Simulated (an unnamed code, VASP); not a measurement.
TePtSe3: VASP beside the unnamed code

```
Te Pt Se
1.0
     3.27059    1.88827    3.39930
    -3.27059    1.88827    3.39930
     0.00000   -3.77655    3.39930
Te Pt Se
1 1 3
Direct
  0.50000 0.50000 0.50000
  0.00000 0.00000 0.00000
  0.08410 0.50000 0.91590
  0.91590 0.08410 0.50000
  0.50000 0.91590 0.08410
```

Change from the starting cell: species swapped into the Ag3SI type (R32, No. 155).

Alike in both runs: functional PBE; k mesh 12 × 12 × 12; occupations gaussian, width 0.1 eV; no spin polarisation.

The unnamed code relaxed the structure, and its values are those at the end. VASP's run is a single point on that final structure, the one shown.

|  | VASP | unnamed code |
| --- | --- | --- |
| version | VASP 6.6.1 | unnamed code |
| potentials or method | VASP PAW PBE potentials, release 64 (Te, Pt, Se) | scalar-relativistic, plane waves, PAW |
| plane-wave cutoff (eV) | 520 | 420 |
| valence electrons in the cell | 34 | 82 |

VASP gave:

* gap on the k mesh at the Fermi level (eV): none
* pressure (GPa): 0.0
* rms of the force components (eV/Å): 0.004

Problem. What did the unnamed code give for the same quantities?

Solution. gap on the k mesh at the Fermi level (eV): none; pressure (GPa): 0.0; rms of the force components (eV/Å): 0.002.

A gap of «none» marks a metal or a gap that the smearing closes. The functional is the same, so the differences come from potentials, cutoffs and numerics. VASP's potentials hold 34 valence electrons a cell and the unnamed code's 82, so a difference there can come from the potentials and not from the codes.

Spin-orbit coupling is off throughout.

Run times:

- unnamed code: 167 s of wall time on 1 thread of an Intel Xeon 6975P-C (Granite Rapids), started by `dft run input.yaml --threads 1 --pin off --max-ram 2560MiB --backend cpu --events-out ev --progress --plain --runs-dir out`.

Each time is that of a single run on a shared host, so it is rough. The unnamed code's time covers its whole relaxation, of 3 steps. The unnamed code was a development build.
